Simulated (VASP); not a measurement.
# Se (I4_1/amd) in VASP: further runs

Runs on Se. Level: PBE. Tasks: single point.

Program: VASP 6.6.1. These are calculated values, not measurements. Logs are shortened: lines on timing, memory, paths and dates and some standing lists are left out, and cuts for length are marked.

**1. The cell of the first run**

The structure is tetragonal, space group I4_1/amd (No. 141). Conventional cell: a = 4.480 Å, b = 4.480 Å, c = 2.352 Å, α = 90.00°, β = 90.00°, γ = 90.00°. Se (site symmetry -4m2) has 10 Se at 2.32 to 2.85 Å within 3.1 Å.

**2. Single point, PBE (11.80 Å³/atom)**

Contents of POSCAR:

```
Se
1.0
   -2.2398413060      2.2398413060      1.1762493166
    2.2398413060     -2.2398413060      1.1762493166
    2.2398413060      2.2398413060     -1.1762493166
Se
2
Direct
   -0.3750000000     -0.1250000000     -0.2500000000
    0.3750000000      0.1250000000      0.2500000000
```

Contents of INCAR.step1:

```
SYSTEM = Se
ALGO = Normal
EDIFF = 1E-6
ENCUT = 520
GGA = PE
ISIF = 2
ISMEAR = -1
LASPH = .TRUE.
LCHARG = .TRUE.
LREAL = .FALSE.
LWAVE = .FALSE.
NBANDS = 13
NELM = 60
PREC = Accurate
SIGMA = 0.1
```

Contents of KPOINTS.step1:

```
k-points
0
G
  16 16 16
  0 0 0
```

Contents of INCAR.step2:

```
SYSTEM = Se
ALGO = Normal
EDIFF = 1E-6
ENCUT = 520
GGA = PE
ICHARG = 11
ISIF = 2
ISMEAR = -5
LASPH = .TRUE.
LCHARG = .FALSE.
LORBIT = 11
LREAL = .FALSE.
LWAVE = .FALSE.
NEDOS = 2001
NELM = 60
PREC = Accurate
SIGMA = 0.1
```

Contents of KPOINTS.step2:

```
k-points
0
G
  24 24 24
  0 0 0
```

Potentials or basis: VASP PAW PBE potentials, release 64 (Se).

Command:

```bash
$ cat potpaw_PBE.64/Se/POTCAR > POTCAR
$ cp INCAR.step1 INCAR
$ cp KPOINTS.step1 KPOINTS
$ mpirun -np 1 vasp_std > vasp.out
$ cp INCAR.step2 INCAR
$ cp KPOINTS.step2 KPOINTS
$ mpirun -np 1 vasp_std > vasp.out
```

OUTCAR:

```text
SYSTEM = Se
   EDIFF = 1E-6
   ENCUT = 520
   GGA = PE
   ICHARG = 11
   ISIF = 2
   ISMEAR = -5
   LASPH = .TRUE.
   LORBIT = 11
   LREAL = .FALSE.
   NELM = 60
   PREC = Accurate

 ion  position               nearest neighbor table
   1  0.625  0.875  0.750-   2 2.32   2 2.32   2 2.32   2 2.32
   2  0.375  0.125  0.250-   1 2.32   1 2.32   1 2.32   1 2.32

  LATTYP: Found a body centered tetragonal cell.
 ALAT       =     4.4796826120
 C/A-ratio  =     0.5251485065

  Lattice vectors:

 A1 = (  -2.2398413060,   2.2398413060,   1.1762493166)
 A2 = (   2.2398413060,  -2.2398413060,   1.1762493166)
 A3 = (   2.2398413060,   2.2398413060,  -1.1762493166)

Analysis of symmetry for initial positions (statically):
=====================================================================
 Subroutine PRICEL returns:
 Original cell was already a primitive cell.

 Routine SETGRP: Setting up the symmetry group for a
 body centered tetragonal supercell.

 Subroutine GETGRP returns: Found 16 space group operations
 (whereof  4 operations were pure point group operations)
 out of a pool of 16 trial point group operations.

The static configuration has the point symmetry C_2h.
 The point group associated with its full space group is D_4h.

Analysis of symmetry for dynamics (positions and initial velocities):
=====================================================================
 Subroutine PRICEL returns:
 Original cell was already a primitive cell.

 Routine SETGRP: Setting up the symmetry group for a
 body centered tetragonal supercell.

 Subroutine GETGRP returns: Found 16 space group operations
 (whereof  4 operations were pure point group operations)
 out of a pool of 16 trial point group operations.

The dynamic configuration has the point symmetry C_2h.
 The point group associated with its full space group is D_4h.

 Subroutine INISYM returns: Found 16 space group operations
 (whereof  4 operations are pure point group operations),
 and found     1 'primitive' translations

----------------------------------------------------------------------------------------

                                     Primitive cell

  volume of cell :      23.6044

  direct lattice vectors                    reciprocal lattice vectors
    -2.239841306  2.239841306  1.176249317     0.000000000  0.223230101  0.425079949
     2.239841306 -2.239841306  1.176249317     0.223230101  0.000000000  0.425079949
     2.239841306  2.239841306 -1.176249317     0.223230101  0.223230101  0.000000000

  length of vectors
     3.378955550  3.378955550  3.378955550     0.480129817  0.480129817  0.315695036

  position of ions in fractional coordinates (direct lattice)
     0.625000000  0.875000000  0.750000000
     0.375000000  0.125000000  0.250000000

  ion indices of the primitive-cell ions
   primitive index   ion index
                 1           1
                 2           2

----------------------------------------------------------------------------------------

 KPOINTS: k-points

Automatic generation of k-mesh.
 Grid dimensions read from file:
 generate k-points for:   24   24   24

 Generating k-lattice:

  Cartesian coordinates                     Fractional coordinates (reciprocal lattice)
     0.000000000  0.009301254  0.017711665     0.041666667 -0.000000000  0.000000000
     0.009301254  0.000000000  0.017711665    -0.000000000  0.041666667  0.000000000
     0.009301254  0.009301254  0.000000000     0.000000000  0.000000000  0.041666667

  Length of vectors
     0.020005409  0.020005409  0.013153960

  Shift w.r.t. Gamma in fractional coordinates (k-lattice)
     0.000000000  0.000000000  0.000000000

 TETIRR: Found  33868 inequivalent tetrahedra from    82944

 Subroutine IBZKPT returns following result:
 ===========================================

 Found   1063 irreducible k-points:

 Following reciprocal coordinates:
            Coordinates               Weight
  0.000000  0.000000  0.000000      1.000000
  0.041667  0.000000  0.000000      8.000000
  0.083333  0.000000 -0.000000      8.000000
  0.125000  0.000000 -0.000000      8.000000
  0.166667  0.000000 -0.000000      8.000000
  0.208333  0.000000 -0.000000      8.000000
[... 16 lines left out ...]
  0.416667  0.041667 -0.000000     16.000000
  0.458333  0.041667 -0.000000     16.000000
 [... further k-points ...]
   k-points           NKPTS =   1063   k-points in BZ     NKDIM =   1063   number of bands    NBANDS=     10
   number of dos      NEDOS =   2001   number of ions     NIONS =      2
   total plane-waves  NPLWV =  21952
   dimension x,y,z NGX =    28 NGY =   28 NGZ =   28
   dimension x,y,z NGXF=    56 NGYF=   56 NGZF=   56
   ions per type =               2
   NGX,Y,Z   is equivalent  to a cutoff of  13.78, 13.78, 13.78 a.u.
   NGXF,Y,Z  is equivalent  to a cutoff of  27.55, 27.55, 27.55 a.u.
 SYSTEM =  Se
   PREC   = accura    normal or accurate (medium, high low for compatibility)
   ISTART =      0    job   : 0-new  1-cont  2-samecut
   ICHARG =     11    charge: 1-file 2-atom 10-const
   ISPIN  =      1    spin polarized calculation?
   LNONCOLLINEAR =      F non collinear calculations
   LSORBIT =      F    spin-orbit coupling
   LASPH  =      T    aspherical Exc in radial PAW
   ENCUT  =  520.0 eV  38.22 Ry    6.18 a.u.   6.28  6.28  6.28*2*pi/ulx,y,z
   NELM   =     60;   NELMIN=  2; NELMDL=  0     # of ELM steps
   EDIFF  = 0.1E-05   stopping-criterion for ELM
   LREAL  =      F    real-space projection
   EDIFFG = 0.1E-04   stopping-criterion for IOM
   NSW    =      0    number of steps for IOM
   IBRION =     -1    ionic relax: 0-MD 1-quasi-New 2-CG
   NFREE  =      0    steps in history (QN), initial steepest desc. (CG)
   ISIF   =      2    stress and relaxation
   ISYM   =      2    0-nonsym 1-usesym 2-fastsym
   POTIM  = 0.5000    time-step for ionic-motion
   TEBEG  =    0.0;   TEEND  =   0.0 temperature during run
   PSTRESS=    0.0 pullay stress
   NELECT =      12.0000    total number of electrons
   NUPDOWN=      -1.0000    fix difference up-down
   EMIN   =  10.00;   EMAX   =-10.00  energy-range for DOS
   EFERMI =   0.00;   METHOD = LEGACY
   ISMEAR =    -5;   SIGMA  =   0.10  broadening in eV -4-tet -1-fermi 0-gaus
   EFERMI_NEDOS =   21; number of points for ismear=-14 and -15
   IALGO  =     38    algorithm
   IMIX   =      4    mixing-type and parameters
     AMIX     =   0.40;   BMIX     =  1.00
     AMIX_MAG =   1.60;   BMIX_MAG =  1.00
  volume/ion in A,a.u.               =      11.80        79.65
  Fermi-wavevector in a.u.,A,eV,Ry     =   1.306584  2.469085 23.227341  1.707161
  Thomas-Fermi vector in A             =   2.437376
   LORBIT       =     11    0 simple, 1 ext, 2 COOP (PROOUT), +10 PAW based schemes
   GGA     = PE    functional components
   LHFCALC =     F    Hartree Fock is set to
   AEXX    =    0.0000 exact exchange contribution
   IVDW    =     0    specifies the selected vdW correction
   LEPSILON=     F    determine dielectric tensor
   LRPA    =     F    only Hartree local field effects (RPA)
 non-spin polarized calculation
 Fermi weights with tetrahedron method with Bloechl corrections
  energy-cutoff  :      520.00
  volume of cell :       23.60
 maximum number of plane-waves:       659
 NGX is ok and might be reduce to    28

 number of electron      11.9999999 magnetization

 Free energy of the ion-electron system (eV)
  ---------------------------------------------------
  ext. energy  EPLUGINS =         0.00000000
  ---------------------------------------------------
  free energy    TOTEN  =         0.01578529 eV

  energy without entropy =        0.01578529  energy(sigma->0) =        0.01578529

 E-fermi :  14.5515     XC(G=0): -13.1615

 val. band max:       14.6633000850   @ k =   0.2500   0.1250   0.0833
 cond. band min:      14.4046107298   @ k =  -0.4167   0.0417   0.0000
 fundamental gap:     -0.2586893552
 Fermi energy:        14.5515368896

 k-point     1 :       0.0000    0.0000    0.0000
  band No.  band energies     occupation
      1      -9.1955      2.00000
      2       2.7079      2.00000
      3       5.0640      2.00000
      4       5.0640      2.00000
      5      13.1163      2.00000
      6      18.0903      0.00000
      7      18.0903      0.00000
      8      19.7504      0.00000
      9      20.3495      0.00000
     10      23.0340      0.00000

 k-point     2 :       0.0417    0.0000    0.0000
  band No.  band energies     occupation
      1      -9.1366      2.00000
      2       2.6123      2.00000
      3       5.0689      2.00000
      4       5.2696      2.00000
      5      13.2214      2.00000
      6      17.8077      0.00000
      7      18.1044      0.00000
      8      19.4063      0.00000
      9      19.7030      0.00000
     10      23.0109      0.00000

 k-point     3 :       0.0833    0.0000   -0.0000
  band No.  band energies     occupation
      1      -8.9600      2.00000
      2       2.4049      2.00000
      3       5.0871      2.00000
      4       5.8059      2.00000
      5      13.5320      2.00000
      6      17.0435      0.00000
      7      18.1303      0.00000
      8      18.2330      0.00000
      9      18.5296      0.00000
     10      23.1188      0.00000
[... 248 lines left out ...]
 k-point    23 :       0.4167    0.0417   -0.0000
  band No.  band energies     occupation
      1      -2.6252      2.00000
      2       1.1605      2.00000
      3       4.8593      2.00000
      4       5.8351      2.00000
      5       7.0160      2.00000
      6      12.3281      2.00000
      7      12.9916      2.00000
      8      15.5876      0.00000
      9      19.2983      0.00000
     10      23.3127      0.00000

 k-point    24 :       0.4583    0.0417   -0.0000
  band No.  band energies     occupation
      1      -1.8508      2.00000
      2       0.3198      2.00000
      3       4.8412      2.00000
      4       5.6091      2.00000
      5       6.9945      2.00000
      6      12.2148      2.00000
      7      12.9989      2.00000
      8      15.8279      0.00000
      9      19.9376      0.00000
     10      23.6424      0.00000

 [... further k-points ...]

------------------------ aborting loop because EDIFF is reached ----------------------------------------

  FORCE on cell =-STRESS in cart. coord.  units (eV):
  Direction    XX          YY          ZZ          XY          YZ          ZX
  --------------------------------------------------------------------------------------
  -------------------------------------------------------------------------------------
  Total       23.2741701     23.2741701     23.7822815     -0.0000000      0.0000000      0.0000000
  in kB     1579.7592657   1579.7592657   1614.2478726     -0.0000000      0.0000000      0.0000000
  external PRESSURE =    1591.2554680 kB  Pullay stress =       0.0000000 kB

 VOLUME and BASIS-vectors are now :
 -----------------------------------------------------------------------------
  energy-cutoff  :      520.00
  volume of cell :       23.60
      direct lattice vectors                 reciprocal lattice vectors
    -2.239841306  2.239841306  1.176249317     0.000000000  0.223230101  0.425079949
     2.239841306 -2.239841306  1.176249317     0.223230101  0.000000000  0.425079949
     2.239841306  2.239841306 -1.176249317     0.223230101  0.223230101  0.000000000

 POSITION                                       TOTAL-FORCE (eV/Angst)
 -----------------------------------------------------------------------------------
      2.23984      1.11992      0.88219         0.000000     -0.000000     -0.000000
      0.00000      1.11992      0.29406        -0.000000      0.000000      0.000000
 -----------------------------------------------------------------------------------
    total drift:                               -0.000000      0.000000     -0.000000

  FREE ENERGIE OF THE ION-ELECTRON SYSTEM (eV)
  ---------------------------------------------------
  free  energy   TOTEN  =         0.0157852920 eV

  energy  without entropy=        0.0157852920  energy(sigma->0) =        0.01578529

 total charge

# of ion       s       p       d       tot
------------------------------------------
    1        1.571   2.344   0.321   4.237
    2        1.571   2.344   0.321   4.237
--------------------------------------------------
tot          3.143   4.688   0.642   8.473
```

Wall time 5.3 min (1 thread of Intel Xeon Platinum 8375C at 2.90GHz (Ice Lake), shared host); peak memory 0.4 GiB.

Results:

- Valence electrons inside the program's atomic spheres: Se 4.24

**3. Single point, PBE (19.07 Å³/atom)**

This run uses another cell than the first one, of 19.07 Å³/atom.

Contents of POSCAR:

```
Se
1.0
   -2.6679285504      2.6679285504      1.3392493251
    2.6679285504     -2.6679285504      1.3392493251
    2.6679285504      2.6679285504     -1.3392493251
Se
2
Direct
   -0.3750000000     -0.1250000000     -0.2500000000
    0.3750000000      0.1250000000      0.2500000000
```

Contents of INCAR.step1:

```
SYSTEM = Se
ALGO = Normal ; EDIFF = 1E-7
ENCUT = 520 ; GGA = PE
ISIF = 2 ; ISMEAR = -1
LASPH = .True. ; LCHARG = .True.
LREAL = .False. ; LWAVE = .False.
NBANDS = 13 ; NELM = 80
PREC = Accurate ; SIGMA = 0.1
```

Contents of KPOINTS.step1:

```
k-points
0
Gamma
  16 16 16
  0 0 0
```

Contents of INCAR.step2:

```
SYSTEM = Se
ALGO = Normal ; EDIFF = 1E-7
ENCUT = 520 ; GGA = PE
ICHARG = 11 ; ISIF = 2
ISMEAR = -5 ; LASPH = .True.
LCHARG = .False. ; LORBIT = 11
LREAL = .False. ; LWAVE = .False.
NBANDS = 13 ; NEDOS = 1001
NELM = 80 ; PREC = Accurate
SIGMA = 0.1
```

Contents of KPOINTS.step2:

```
k-points
0
Gamma
  24 24 24
  0 0 0
```

Potentials or basis: VASP PAW PBE potentials, release 64 (Se).

Command:

```bash
$ cat potpaw_PBE.64/Se/POTCAR > POTCAR
$ cp INCAR.step1 INCAR
$ cp KPOINTS.step1 KPOINTS
$ mpirun -np 1 vasp_std > vasp.out
$ cp INCAR.step2 INCAR
$ cp KPOINTS.step2 KPOINTS
$ mpirun -np 1 vasp_std > vasp.out
```

It took 10 min on 1 thread of Intel Xeon Platinum 8375C at 2.90GHz (Ice Lake), shared host; peak memory 0.58 GiB.

It converged, with:

```yaml
Valence_electrons_inside_the_program's_atomic_spheres: Se 3.73
```

Levels at points of the mesh, in eV from the Fermi level:
| k point | band 3 | band 4 | band 5 | band 6 | band 7 | band 8 | band 9 | band 10 |
| --- | --- | --- | --- | --- | --- | --- | --- | --- |
| (0.00, 0.00, 0.00) | -5.99 | -5.99 | 1.37 | 1.37 | 1.95 | 3.37 | 3.46 | 7.86 |
| (0.50, 0.00, 0.00) | -7.32 | -5.94 | -4.50 | -1.34 | -0.06 | 0.05 | 5.86 | 6.99 |
| (0.50, 0.50, 0.00) | -3.58 | -3.58 | -3.29 | -3.29 | 3.29 | 3.29 | 9.35 | 9.35 |
| (0.50, 0.50, 0.50) | -8.36 | -8.36 | 2.76 | 2.76 | 3.17 | 3.17 | 10.87 | 10.87 |

**4. Single point, PBE (20.88 Å³/atom)**

This run uses another cell than the first one, of 20.88 Å³/atom.

Contents of POSCAR:

```
Se
1.0
   -2.7661651717      2.7661651717      1.3644642108
    2.7661651717     -2.7661651717      1.3644642108
    2.7661651717      2.7661651717     -1.3644642108
Se
2
Direct
   -0.3750000000     -0.1250000000     -0.2500000000
    0.3750000000      0.1250000000      0.2500000000
```

Contents of INCAR.step1:

```
SYSTEM = Se
PREC = Accurate
ENCUT = 520
EDIFF = 1E-7
ISMEAR = -1
SIGMA = 0.1
LREAL = .FALSE.
LASPH = .TRUE.
NELM = 100
ALGO = Normal
ISIF = 2
LWAVE = .FALSE.
LCHARG = .TRUE.
GGA = PE
NBANDS = 13
```

Contents of KPOINTS.step1:

```
Automatic mesh
0
G
  16 16 16
  0 0 0
```

Contents of INCAR.step2:

```
SYSTEM = Se
PREC = Accurate
ENCUT = 520
EDIFF = 1E-7
ISMEAR = -5
SIGMA = 0.1
LREAL = .FALSE.
LASPH = .TRUE.
NELM = 100
ALGO = Normal
ISIF = 2
LWAVE = .FALSE.
LCHARG = .FALSE.
GGA = PE
LORBIT = 11
NBANDS = 13
NEDOS = 2001
ICHARG = 11
```

Contents of KPOINTS.step2:

```
Automatic mesh
0
G
  24 24 24
  0 0 0
```

Command:

```bash
$ cat potpaw_PBE.64/Se/POTCAR > POTCAR
$ cp INCAR.step1 INCAR
$ cp KPOINTS.step1 KPOINTS
$ mpirun -np 1 vasp_std > vasp.out
$ cp INCAR.step2 INCAR
$ cp KPOINTS.step2 KPOINTS
$ mpirun -np 1 vasp_std > vasp.out
```

Wall time 8.1 min (1 thread of Intel Xeon Platinum 8375C at 2.90GHz (Ice Lake), shared host); peak memory 0.61 GiB.

It converged, with:

| Property | Result |
| --- | --- |
| Valence electrons inside the program's atomic spheres | Se 3.68 |

Levels at points of the mesh, in eV from the Fermi level:
```csv
k point,band 2,band 3,band 4,band 5,band 6,band 7,band 8,band 9,band 10,band 11
"(0.00, 0.00, 0.00)",-12.27,-5.37,-5.37,1.12,1.12,2.55,3.27,3.33,7.88,7.88
"(0.50, 0.00, 0.00)",-11.40,-6.69,-5.43,-3.87,-1.18,-0.09,0.39,6.04,6.70,7.95
"(0.50, 0.50, 0.00)",-14.90,-3.19,-3.19,-3.10,-3.10,3.21,3.21,9.21,9.21,9.87
"(0.50, 0.50, 0.50)",-14.45,-7.44,-7.44,2.60,2.60,2.83,2.83,10.62,10.62,11.43
```

**5. Single point, PBE**

This run uses another cell than the first one, of 22.70 Å³/atom.

Contents of POSCAR:

```
Se
1.0
   -2.8778794535      2.8778794535      1.3702043506
    2.8778794535     -2.8778794535      1.3702043506
    2.8778794535      2.8778794535     -1.3702043506
Se
2
Direct
   -0.3750000000     -0.1250000000     -0.2500000000
    0.3750000000      0.1250000000      0.2500000000
```

Contents of INCAR.step1:

```
SYSTEM = Se
PREC     = Accurate       ! precision mode
ENCUT    = 520            ! plane-wave cutoff, eV
EDIFF    = 1E-7           ! SCF threshold, eV
ISMEAR   = -1             ! smearing method
SIGMA    = 0.1            ! smearing width, eV
LREAL    = .False.        ! projectors in reciprocal space
LASPH    = .True.         ! aspherical terms in the spheres
NELM     = 80             ! most SCF steps
ALGO     = Normal         ! electronic algorithm
ISIF     = 2              ! what is computed and relaxed
LWAVE    = .False.        ! write WAVECAR
LCHARG   = .True.         ! write CHGCAR
GGA      = PE             ! functional
NBANDS   = 13             ! bands
```

Contents of KPOINTS.step1:

```
Automatic mesh
0
Gamma
  16 16 16
  0 0 0
```

Contents of INCAR.step2:

```
SYSTEM = Se
PREC     = Accurate       ! precision mode
ENCUT    = 520            ! plane-wave cutoff, eV
EDIFF    = 1E-7           ! SCF threshold, eV
ISMEAR   = -5             ! smearing method
SIGMA    = 0.1            ! smearing width, eV
LREAL    = .False.        ! projectors in reciprocal space
LASPH    = .True.         ! aspherical terms in the spheres
NELM     = 80             ! most SCF steps
ALGO     = Normal         ! electronic algorithm
ISIF     = 2              ! what is computed and relaxed
LWAVE    = .False.        ! write WAVECAR
LCHARG   = .False.        ! write CHGCAR
GGA      = PE             ! functional
LORBIT   = 11             ! projections on sites
NBANDS   = 13             ! bands
NEDOS    = 1001           ! points of the DOS
ICHARG   = 11             ! starting density
```

Contents of KPOINTS.step2:

```
Automatic mesh
0
Gamma
  24 24 24
  0 0 0
```

Command:

```bash
$ cat potpaw_PBE.64/Se/POTCAR > POTCAR
$ cp INCAR.step1 INCAR
$ cp KPOINTS.step1 KPOINTS
$ mpirun -np 1 vasp_std > vasp.out
$ cp INCAR.step2 INCAR
$ cp KPOINTS.step2 KPOINTS
$ mpirun -np 1 vasp_std > vasp.out
```

Wall time 8.1 min (1 thread of Intel Xeon Platinum 8375C at 2.90GHz (Ice Lake), shared host); peak memory 0.64 GiB.

Results (log left out):

* Valence electrons inside the program's atomic spheres: Se 3.64

Levels at points of the mesh, in eV from the Fermi level:
| k point | band 3 | band 4 | band 5 | band 6 | band 7 | band 8 | band 9 | band 10 |
| --- | --- | --- | --- | --- | --- | --- | --- | --- |
| (0.00, 0.00, 0.00) | -4.86 | -4.86 | 0.79 | 0.79 | 3.04 | 3.47 | 3.51 | 7.25 |
| (0.50, 0.00, 0.00) | -6.20 | -5.12 | -3.21 | -0.98 | -0.08 | 0.65 | 6.18 | 6.48 |
| (0.50, 0.50, 0.00) | -2.98 | -2.98 | -2.90 | -2.90 | 3.43 | 3.43 | 8.95 | 8.95 |
| (0.50, 0.50, 0.50) | -6.64 | -6.64 | 2.00 | 2.00 | 3.18 | 3.18 | 10.12 | 10.12 |
